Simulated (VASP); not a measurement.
Write the native input for VASP 6.6.1 that does the following.

| Quantity | Value |
| --- | --- |
| Task | single point |
| Functional | LDA |
| Potentials or basis | VASP PAW LDA potentials, release 64 (Y_sv) |
| Cutoff | 500 eV |
| k mesh | 8 × 8 × 8 |
| Occupations | methfessel-paxton, width 0.05 eV |
| Spin | no spin polarisation |
| Dipole correction | no |
| Further INCAR settings | ALGO = Normal; EDIFF = 1e-06; NBANDS = 12 |

The structure of Y lies in POSCAR:

```
Y
1.0
    0.0000000000      2.2251938937      2.2251938937
    2.2251938937      0.0000000000      2.2251938937
    2.2251938937      2.2251938937      0.0000000000
Y
1
Direct
    0.0000000000      0.0000000000      0.0000000000
```

This isn't the form of Y at room conditions, which is hcp.

The input as run:

INCAR

```
SYSTEM = Y
PREC     = Accurate       ! precision mode
ENCUT    = 500            ! plane-wave cutoff, eV
EDIFF    = 1E-6           ! SCF threshold, eV
ISMEAR   = 1              ! smearing method
SIGMA    = 0.05           ! smearing width, eV
LREAL    = .False.        ! projectors in reciprocal space
LASPH    = .True.         ! aspherical terms in the spheres
NELM     = 120            ! most SCF steps
ALGO     = Normal         ! electronic algorithm
ISIF     = 2              ! what is computed and relaxed
LWAVE    = .False.        ! write WAVECAR
LCHARG   = .False.        ! write CHGCAR
GGA      = CA             ! functional
NBANDS   = 12             ! bands
GGA_COMPAT= .False.
```

KPOINTS

```
regular mesh
0
Gamma
  8 8 8
  0 0 0
```

Potentials or basis: VASP PAW LDA potentials, release 64 (Y_sv).

Launch:

```bash
$ cat potpaw_LDA.64/Y_sv/POTCAR > POTCAR
$ mpirun -np 1 vasp_std > vasp.out
```

It gave:

| Property | Result |
| --- | --- |
| Pressure | 19.6 GPa |
| Band gap on the k mesh | zero (an odd number of electrons rules out a gap without spin polarisation) |

Caveat: the cell stands under pressure.

Wall time 18 s on 1 thread of Intel Xeon 8259CL, with other jobs on the host, peak memory 0.11 GiB.
